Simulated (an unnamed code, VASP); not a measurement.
# One calculation of Ta2Bi2O, two programs

```
Ta Bi O
1.0
     4.12205    0.00000    0.00000
     0.00000    4.12205    0.00000
     0.00000    0.00000    8.11036
Ta Bi O
2 2 1
Cartesian
  0.0000 0.0000 6.9982
  0.0000 0.0000 1.1121
  2.0610 2.0610 4.0552
  0.0000 0.0000 4.0552
  2.0610 2.0610 0.0000
```

Alike in both runs: functional PBE; k mesh 3 × 3 × 2; occupations gaussian, width 0.15 eV; no spin polarisation.

The unnamed code relaxed the structure, and its values are those at the end. VASP's run is a single point on that final structure, the one shown.

|  | VASP | unnamed code |
| --- | --- | --- |
| version | VASP 6.6.1 | unnamed code |
| potentials or method | VASP PAW PBE potentials, release 64 (Ta_pv, Bi_d, O) | scalar-relativistic, plane waves, PAW |
| plane-wave cutoff (eV) | 520 | 420 |
| valence electrons in the cell | 58 | 62 |

VASP gave:

| Property | Result |
| --- | --- |
| gap on the k mesh at the Fermi level (eV) | none |
| pressure (GPa) | 0.4 |
| rms of the force components (eV/Å) | 0.053 |

Question: What did the unnamed code give for the same quantities?

Answer: gap on the k mesh at the Fermi level (eV): none; pressure (GPa): 0.3; rms of the force components (eV/Å): 0.001.

A gap of «none» marks a metal or a gap that the smearing closes. With one functional, cell and mesh, what is left measures potentials, basis and numerics. VASP's potentials hold 58 valence electrons a cell and the unnamed code's 62, so a difference there can come from the potentials and not from the codes.

The k mesh is coarse, so the values compare programs but aren't converged. Neither program's run includes spin-orbit coupling.

Cost of the runs:

- unnamed code: 25 s of wall time on 1 thread of an Intel Xeon at 2.7 GHz, started by `dft run input.yaml --threads 1 --pin off --max-ram 2560MiB --backend cpu --events-out ev --progress --plain --runs-dir out`.

Each time is that of a single run on a shared host, so it is rough. The unnamed code's time covers its whole relaxation, of 10 steps. The unnamed code was a development build.
